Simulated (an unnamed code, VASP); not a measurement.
## Ge2Sb2Te5: VASP beside the unnamed code

File INCAR:

```
SYSTEM = Ge2Sb2Te5
PREC     = Accurate       ! precision mode
ENCUT    = 520            ! plane-wave cutoff, eV
EDIFF    = 1E-6           ! SCF threshold, eV
ISMEAR   = 0              ! smearing method
SIGMA    = 0.03           ! smearing width, eV
LREAL    = .FALSE.        ! projectors in reciprocal space
LASPH    = .TRUE.         ! aspherical terms in the spheres
NELM     = 100            ! most SCF steps
ALGO     = Fast           ! electronic algorithm
ISIF     = 2              ! what is computed and relaxed
LWAVE    = .FALSE.        ! write WAVECAR
LCHARG   = .FALSE.        ! write CHGCAR
GGA      = PE             ! functional
NBANDS   = 44             ! bands
```

Contents of KPOINTS:

```
regular mesh
0
G
  9 9 2
  0 0 0
```

The input POSCAR:

```
Ge2Sb2Te5
1.0
    3.9655000000      0.0000000000      0.0000000000
   -1.9827500000      3.4342237387      0.0000000000
    0.0000000000      0.0000000000     18.6894000000
Ge Sb Te
2 2 5
Direct
    0.0000000000      0.0000000000      0.3314713560
    0.0000000000      0.0000000000      0.6685286440
    0.3333333333      0.6666666667      0.1121550832
    0.6666666667      0.3333333333      0.8878449168
    0.0000000000      0.0000000000      0.0000000000
    0.3333333333      0.6666666667      0.7913602895
    0.6666666667      0.3333333333      0.2086397105
    0.3333333333      0.6666666667      0.4097504733
    0.6666666667      0.3333333333      0.5902495267
```

Input for the unnamed code:

```yaml
crystal:
  lattice:
    - [3.9655, 0.0, 0.0]
    - [-1.98275, 3.4342237387, 0.0]
    - [0.0, 0.0, 18.6894]
  atoms:
    - { symbol: Ge, position: [0.0, 0.0, 0.331471356] }
    - { symbol: Ge, position: [0.0, 0.0, 0.668528644] }
    - { symbol: Sb, position: [0.3333333333, 0.6666666667, 0.1121550832] }
    - { symbol: Sb, position: [0.6666666667, 0.3333333333, 0.8878449168] }
    - { symbol: Te, position: [0.0, 0.0, 0.0] }
    - { symbol: Te, position: [0.3333333333, 0.6666666667, 0.7913602895] }
    - { symbol: Te, position: [0.6666666667, 0.3333333333, 0.2086397105] }
    - { symbol: Te, position: [0.3333333333, 0.6666666667, 0.4097504733] }
    - { symbol: Te, position: [0.6666666667, 0.3333333333, 0.5902495267] }
basis:
  ecutwfc: 420
kpoints:
  mp_grid: { grid: [9, 9, 2] }
hamiltonian:
  xc: pbe
  pseudopotentials: { kind: paw, paw: { folder: soft_1 } }
scf:
  occupations: { method: gaussian, width: 0.03 }
output:
  forces: true
  stress: true
  eigenvalues: true
```

Alike in both runs: task single point; functional PBE; k mesh 9 × 9 × 2; occupations gaussian, width 0.03 eV; no spin polarisation.

```csv
,VASP,unnamed code
version,VASP 6.6.1,unnamed code
potentials or method,"VASP PAW PBE potentials, release 64 (Ge_d, Sb, Te)","scalar-relativistic, plane waves, PAW"
plane-wave cutoff (eV),520,420
valence electrons in the cell,68,138
```

```tsv
	VASP	unnamed code	unnamed code less VASP
gap on the k mesh at the Fermi level (eV)	none	none	-
pressure (GPa)	6.6	6.5	-0.03
traceless stress, the component that is largest in VASP (GPa)	-2.44	-2.47	-0.031
rms of the force components (eV/Å)	0.293	0.278	-0.0158
```

Atom by atom the forces differ by 0.016 eV/Å (rms over components). A gap of «none» marks a metal or a gap that the smearing closes. With one functional, cell and mesh, what is left measures potentials, basis and numerics. VASP's potentials hold 68 valence electrons a cell and the unnamed code's 138, so a difference there can come from the potentials and not from the codes.

Spin-orbit coupling is off throughout.

Cost of the runs:

|  | VASP | unnamed code |
| --- | --- | --- |
| wall time | not given | 23 s |
| run on | 1 core | 2 threads |
| processor | virtual AMD Turin | Arm Neoverse N1 |
| launch command | `mpirun -np 1 vasp_std > vasp.out` | `dft run input.yaml --threads 2 --pin off --max-ram 4096MiB --backend cpu --events-out ev --progress --plain --runs-dir out` |

Each time is that of a single run on a shared host, so it is rough. A run may also have computed things that aren't shown. The unnamed code was a development build. These times show the scale of the cost.
